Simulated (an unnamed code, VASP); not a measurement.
## ZnS: VASP beside the unnamed code

```xyz
12
Lattice="3.8372 0.0000 0.0000 -1.9186 3.3232 0.0000 0.0000 0.0000 18.8138" Properties=species:S:1:pos:R:3 pbc="T T T"
Zn    0.0000    2.2154   15.6781
Zn    1.9186    1.1077    6.2712
Zn    1.9186    1.1077   12.5426
Zn    0.0000    2.2154    3.1357
Zn    0.0000    0.0000    9.4069
Zn    0.0000    0.0000    0.0000
S     0.0000    2.2154   18.0298
S     1.9186    1.1077    8.6229
S     1.9186    1.1077   14.8943
S     0.0000    2.2154    5.4874
S     0.0000    0.0000   11.7586
S     0.0000    0.0000    2.3517
```

Alike in both runs: task single point; functional PBE exchange alone; k mesh 8 × 8 × 2; occupations fermi-dirac, width 0.05 eV; no spin polarisation.

```csv
,VASP,unnamed code
version,VASP 6.6.1,unnamed code
potentials or method,"VASP PAW PBE potentials, release 64 (Zn, S)",unnamed-code PAW
plane-wave cutoff (eV),520,420
valence electrons in the cell,108,108
```

|  | VASP | unnamed code | unnamed code less VASP |
| --- | --- | --- | --- |
| gap on the k mesh at the Fermi level (eV) | 2.11 | 2.11 | -0.008 |
| least direct gap on the mesh (eV) | 2.11 | 2.11 | -0.008 |
| pressure (GPa) | 10.7 | 10.9 | +0.18 |
| traceless stress, the component that is largest in VASP (GPa) | 0.10 | 0.09 | -0.002 |
| rms of the force components (eV/Å) | 0.013 | 0.013 | -0.0003 |

VASP's potentials were made for PBE, not for PBE exchange alone. Atom by atom the forces differ by 0.001 eV/Å (rms over components).

Cost of the runs:

- unnamed code: 23 s of wall time on 2 threads of an Arm Neoverse V1, started by `dft run input.yaml --threads 2 --pin off --max-ram 5120MiB --backend cpu --events-out ev --progress --plain --runs-dir out`.

Each time is that of a single run on a host shared with other jobs, which can slow it. A run may also have computed things that aren't shown. The unnamed code was a development build.
